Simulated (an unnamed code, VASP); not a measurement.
# One calculation of TiRh, two programs

The input INCAR:

```
PREC = Accurate
ENCUT = 400
EDIFF = 1E-8
ISMEAR = -1
SIGMA = 0.05
LREAL = F
LASPH = T
NELM = 120
ALGO = Normal
ISIF = 2
LWAVE = F
LCHARG = F
GGA = PS
LEFG = T
NBANDS = 20
GGA_COMPAT = F
```

File KPOINTS:

```
regular mesh
0
Gamma
  11 11 10
```

POSCAR

```
TiRh
1.0
    2.9282400000      0.0000000000      0.0000000000
    0.0000000000      2.9282400000      0.0000000000
    0.0000000000      0.0000000000      3.3500000000
Ti Rh
1 1
Direct
    0.5000000000      0.5000000000      0.5000000000
    0.0000000000      0.0000000000      0.0000000000
```

Input for the unnamed code:

```yaml
crystal:
  lattice:
    - [2.92824, 0.0, 0.0]
    - [0.0, 2.92824, 0.0]
    - [0.0, 0.0, 3.35]
  atoms:
    - { symbol: Ti, position: [0.5, 0.5, 0.5] }
    - { symbol: Rh, position: [0.0, 0.0, 0.0] }
kpoints:
  mp_grid: { grid: [11, 11, 10] }
scf:
  occupations: { method: fermi_dirac, width: 0.05 }
hamiltonian:
  xc: pbesol
  pseudopotentials: { kind: all_electron, datasets: crystal }
output:
  forces: true
  stress: true
  eigenvalues: true
  efg: { contact_densities: true }
```

Change from the starting cell: equal xx and yy strain of -2 %.

Alike in both runs: task electric field gradients; functional PBEsol; k mesh 11 × 11 × 10; occupations fermi-dirac, width 0.05 eV; no spin polarisation.

|  | VASP | unnamed code |
| --- | --- | --- |
| version | VASP 6.6.1 | unnamed code |
| potentials or method | VASP PAW PBE potentials, release 64 (Ti_sv, Rh_pv), cutoff 400 eV | all-electron PAW with datasets made for the crystal, scalar-relativistic |

```tsv
	VASP	unnamed code	unnamed code less VASP
pressure (GPa)	0.1	1.1	+1.02
traceless stress, the component that is largest in VASP (GPa)	0.70	0.65	-0.045
size of Vzz on the site where it differs most (V/Å²)	40.2	33.8	-6.46
```

VASP's potentials were made for PBE, not for PBEsol. The unnamed code ran all-electron here, and VASP with PAW potentials.

Time and hardware:

|  | unnamed code | VASP |
| --- | --- | --- |
| wall time | 11 s | not given |
| run on | 1 thread | 1 core |
| processor | Arm Neoverse V2 | Intel Xeon 8481C |
| launch command | `dft run input.yaml --threads 1 --pin off --max-ram 3072MiB --backend cpu --events-out ev --progress --plain --runs-dir out` | `mpirun -np 1 vasp_std > vasp.out` |

Each run was timed once on a host shared with other jobs, which can slow it. A run may also have computed things that aren't shown. The unnamed code was a development build.
